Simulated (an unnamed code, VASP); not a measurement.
## One calculation of GaSe3, two programs

```
CELL_PARAMETERS angstrom
0.00000 3.98447 3.98447
3.98447 0.00000 3.98447
3.98447 3.98447 0.00000
ATOMIC_POSITIONS crystal
Ga 0.00000 0.00000 0.00000
Se 0.50000 0.50000 0.50000
Se 0.25000 0.25000 0.25000
Se 0.75000 0.75000 0.75000
```

Alike in both runs: task relaxation of cell and atoms; functional PBE; k mesh 4 × 4 × 4; occupations gaussian, width 0.1 eV; no spin polarisation.

|  | VASP | unnamed code |
| --- | --- | --- |
| version | VASP 6.6.1 | unnamed code |
| potentials or method | VASP PAW PBE potentials, release 64 (Ga_d, Se), cutoff 600 eV | scalar-relativistic, plane waves, PAW |
| valence electrons in the cell | 31 | 61 |

The unnamed code gave:

| Property | Result |
| --- | --- |
| gap on the k mesh at the Fermi level, each at its own relaxed structure (eV) | none |
| relaxed volume (Å³/atom) | 20.45 |
| relaxed cell length with the largest relative difference (Å) | 4.872 |

Question: Which values does VASP return?

Answer: gap on the k mesh at the Fermi level, each at its own relaxed structure (eV): none; relaxed volume (Å³/atom): 20.44; relaxed cell length with the largest relative difference (Å): 4.872.

A gap of «none» marks a metal or a gap that the smearing closes. VASP's potentials hold 31 valence electrons a cell and the unnamed code's 61, so a difference there can come from the potentials and not from the codes.

Noted on VASP's run: the volume moved by over 15 %.

Time and hardware:

- unnamed code: 28 s of wall time on 1 thread of an Intel Xeon at 2.5 GHz (Skylake/Cascade Lake), started by `dft run input.yaml --threads 1 --pin off --max-ram 2560MiB --backend cpu --events-out ev --progress --plain --runs-dir out`.

Each run was timed once on a shared host, so it is rough. The unnamed code's time covers its whole relaxation, of 6 steps. The unnamed code was a development build.
